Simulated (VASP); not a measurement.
Write the native input for VASP 6.6.1 that does the following.

```yaml
Task: single point
Functional: PBE
Potentials_or_basis: VASP PAW PBE potentials, release 64 (La, O)
Cutoff: 600 eV
k_mesh: 9 × 9 × 4
Occupations: gaussian, width 0.02 eV
Spin: no spin polarisation
Dipole_correction: no
Further_INCAR_settings: ALGO = Normal; EDIFF = 1e-06; NBANDS = 28
```

The structure of La2O3 lies in POSCAR:

```
La2O3
1.0
    3.9284824991      0.0000000000      0.0000000000
   -1.9642412496      3.4021656426      0.0000000000
    0.0000000000      0.0000000000      6.0742688212
La O
2 3
Direct
    0.3333333333      0.6666666667      0.2450548705
    0.6666666667      0.3333333333      0.7549451295
    0.0000000000      0.0000000000      0.0000000000
    0.3333333333      0.6666666667      0.6467876506
    0.6666666667      0.3333333333      0.3532123494
```

One way to write it, as run:

INCAR

```
SYSTEM = La2O3
PREC     = Accurate       ! precision mode
ENCUT    = 600            ! plane-wave cutoff, eV
EDIFF    = 1E-6           ! SCF threshold, eV
ISMEAR   = 0              ! smearing method
SIGMA    = 0.02           ! smearing width, eV
LREAL    = .FALSE.        ! projectors in reciprocal space
LASPH    = .TRUE.         ! aspherical terms in the spheres
NELM     = 200            ! most SCF steps
ALGO     = Normal         ! electronic algorithm
ISIF     = 2              ! what is computed and relaxed
LWAVE    = .FALSE.        ! write WAVECAR
LCHARG   = .TRUE.         ! write CHGCAR
GGA      = PE             ! functional
LELF     = .TRUE.         ! ELF
LVHAR    = .TRUE.       
NBANDS   = 28             ! bands
GGA_COMPAT= .FALSE.      
LMAXMIX  = 6              ! l up to which the mixer works
```

KPOINTS

```
regular mesh
0
G
  9 9 4
  0 0 0
```

Potentials or basis: VASP PAW PBE potentials, release 64 (La, O).

Command:

```sh
$ cat potpaw_PBE.64/La/POTCAR potpaw_PBE.64/O/POTCAR > POTCAR
$ mpirun -np 1 vasp_std > vasp.out
```

It gave:

* Pressure: 2.2 GPa
* Largest force: 0.060 eV/Å
* Band gap on the k mesh: 3.89 eV (least direct gap 3.98 eV)

Caveat: spin-orbit coupling is left out, which moves the levels of the heavy elements.

Run time: 3.3 min on 1 thread of Intel(R) Xeon(R) Processor (Emerald Rapids) (shared host), peak memory 0.29 GiB.
